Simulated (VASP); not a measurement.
The system is Si.

```xyz
2
Lattice="0.0000 2.7349 2.7349 2.7349 0.0000 2.7349 2.7349 2.7349 0.0000" Properties=species:S:1:pos:R:3 pbc="T T T"
Si    0.0000    0.0000    0.0000
Si    1.3675    1.3675    1.3675
```

Base run:

| Item | Value |
| --- | --- |
| Program | VASP 6.6.1 |
| Functional | PBE |
| Potentials or basis | VASP PAW PBE potentials, release 64 (Si) |
| Cutoff | 520 eV |
| k mesh | 6 × 6 × 6 |
| Occupations | fermi-dirac, width 0.05 eV |
| Spin | no spin polarisation |

Its results: band gap on the k mesh 0.75 eV, indirect (least direct gap 2.55 eV); pressure 0.0 GPa.

Q: The run is repeated on the same cell with these changes: k mesh from 6 × 6 × 6 to 10 × 10 × 10. What comes out?

A: Band gap on the k mesh 0.62 eV, indirect (least direct gap 2.56 eV); pressure -0.1 GPa.

A k mesh can miss the band edges.

Cost: of two timed runs behind this (inputs of 2 atoms), the shorter took 5.4 s of wall time and the longer 11 s, on one MPI rank of Intel Xeon 6975P-C (Granite Rapids). Launch command: `mpirun -np 1 vasp_std > vasp.out`. The hosts were shared with other jobs.
